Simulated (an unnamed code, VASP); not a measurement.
Ge16N: VASP beside the unnamed code

```
CELL_PARAMETERS angstrom
0.00000 5.66000 5.66000
5.66000 0.00000 5.66000
5.66000 5.66000 0.00000
ATOMIC_POSITIONS crystal
Ge 0.98233 0.98116 0.05537
Ge 0.13324 0.13270 0.12514
Ge 0.02104 0.02036 0.49627
Ge 0.10726 0.10677 0.67921
Ge 0.99169 0.50534 0.99763
Ge 0.13323 0.60896 0.12512
Ge 0.02108 0.46234 0.49625
Ge 0.07528 0.65065 0.62345
Ge 0.50601 0.99111 0.99772
Ge 0.61002 0.13243 0.12511
Ge 0.46288 0.02049 0.49617
Ge 0.65119 0.07481 0.62349
Ge 0.50601 0.50516 0.99772
Ge 0.61665 0.61618 0.15098
Ge 0.48995 0.49017 0.52977
Ge 0.65120 0.65053 0.62350
N 0.80072 0.80039 0.59854
```

Alike in both runs: functional PBE; dispersion D3(BJ); k mesh 2 × 2 × 2; occupations fermi-dirac, width 0.1 eV; no spin polarisation.

The unnamed code relaxed the structure, and its values are those at the end. VASP's run is a single point on that final structure, the one shown.

|  | VASP | unnamed code |
| --- | --- | --- |
| version | VASP 6.6.1 | unnamed code |
| potentials or method | VASP PAW PBE potentials, release 64 (Ge_d, N) | scalar-relativistic, plane waves, PAW |
| plane-wave cutoff (eV) | 520 | 420 |
| valence electrons in the cell | 229 | 229 |

VASP gave:

* rms of the force components (eV/Å): 0.031

Problem. Estimate the unnamed code's values.

Solution. rms of the force components (eV/Å): 0.032.

The unnamed code's warnings: dispersion switch in reach.

The k mesh is coarse, so the values compare programs but aren't converged.

Cost of the runs:

|  | VASP | unnamed code |
| --- | --- | --- |
| wall time | not given | 80 s |
| run on | 1 core | 2 threads |
| processor | Intel Xeon Platinum 8259CL (Skylake/Cascade Lake) | Arm Neoverse V2 |
| launch command | `mpirun -np 1 vasp_std > vasp.out` | `dft run input.yaml --threads 2 --pin off --max-ram 5120MiB --backend cpu --events-out ev --progress --plain --runs-dir out` |

Each time is that of a single run on a host shared with other jobs, which can slow it. The unnamed code's time covers its whole relaxation, of 11 steps. The unnamed code was a development build.
